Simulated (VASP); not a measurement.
Input of a VASP 6.6.1 run:

Contents of INCAR:

```
SYSTEM = Ni2H
ALGO = Normal
EDIFF = 1E-6
ENCUT = 600
GGA = PS
GGA_COMPAT = .FALSE.
ISIF = 2
ISMEAR = 0
ISPIN = 2
LASPH = .TRUE.
LCHARG = .TRUE.
LELF = .TRUE.
LMAXMIX = 4
LORBIT = 11
LREAL = .FALSE.
LVHAR = .TRUE.
LWAVE = .FALSE.
MAGMOM = 0.92 0.91 0.02
NBANDS = 22
NELM = 200
NUPDOWN = 1.8
PREC = Accurate
SIGMA = 0.02
```

File KPOINTS:

```
k-points
0
G
  10 10 6
  0 0 0
```

POSCAR

```
Ni2H
1.0
    2.5155610000      0.0000000000      0.0000000000
   -1.2577805000      2.1785397308      0.0000000000
    0.0000000000      0.0000000000      4.1837080000
Ni H
2 1
Direct
    0.6666666667      0.3333333333      0.2886950000
    0.0000000000      0.0000000000      0.7705680000
    0.3333333333      0.6666666667      0.0247350000
```

Potentials or basis: VASP PAW PBE potentials, release 64 (Ni, H).

Run with:

```bash
$ cat potpaw_PBE.64/Ni/POTCAR potpaw_PBE.64/H/POTCAR > POTCAR
$ mpirun -np 1 vasp_std > vasp.out
```

Task: Estimate the pressure.

Result: 3.9 GPa.

Task: What does it give for the largest force?

Result: 0.288 eV/Å.

Forces in eV/Å, atoms in the order of the input:
```
Ni   0.000  0.000  0.237
Ni   0.000  0.000 -0.288
H    0.000  0.000  0.051
```

Caveat: the cell stands under pressure; the PAW data sets were made with another functional, which shifts forces and pressure a little; the total moment is fixed, so each spin has its own Fermi level and the state may be an excited one.

The PBEsol single point behind this (3 atoms in its input) took 2.4 min of wall time on one MPI rank of Intel Xeon 8259CL. The host was shared with other jobs.
